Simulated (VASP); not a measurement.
A run of VASP 6.6.1:

INCAR

```
ALGO     = Normal         # electronic algorithm
EDIFF    = 1E-6           # SCF threshold, eV
ENCUT    = 500            # plane-wave cutoff, eV
GGA      = PS             # functional
GGA_COMPAT= F            
ISIF     = 2              # what is computed and relaxed
ISMEAR   = 0              # smearing method
LASPH    = T              # aspherical terms in the spheres
LCHARG   = F              # write CHGCAR
LREAL    = F              # projectors in reciprocal space
LWAVE    = F              # write WAVECAR
NBANDS   = 15             # bands
NELM     = 120            # most SCF steps
PREC     = Accurate       # precision mode
SIGMA    = 0.05           # smearing width, eV
```

Contents of KPOINTS:

```
k-points
0
Gamma
  4 4 4
```

The input POSCAR:

```
RaSe
1.0
    0.0000000000      3.9199286434      3.9199286434
    3.9199286434      0.0000000000      3.9199286434
    3.9199286434      3.9199286434      0.0000000000
Ra Se
1 1
Direct
    0.0000000000      0.0000000000      0.0000000000
    0.2500000000      0.2500000000      0.2500000000
```

Potentials or basis: VASP PAW PBE potentials, release 64 (Ra_sv, Se).

The run is started by

```sh
$ cat potpaw_PBE.64/Ra_sv/POTCAR potpaw_PBE.64/Se/POTCAR > POTCAR
$ mpirun -np 1 vasp_std > vasp.out
```

Hardware: 1 thread of AMD EPYC 7R43 64-Core Processor (Zen 3), on a shared host.

How long does it take, and how much memory?

Wall time 24 s on 1 thread of AMD EPYC 7R43 64-Core Processor (Zen 3), with other jobs on the host, peak memory 0.2 GiB. Counts: scf iterations 14, k points 8.
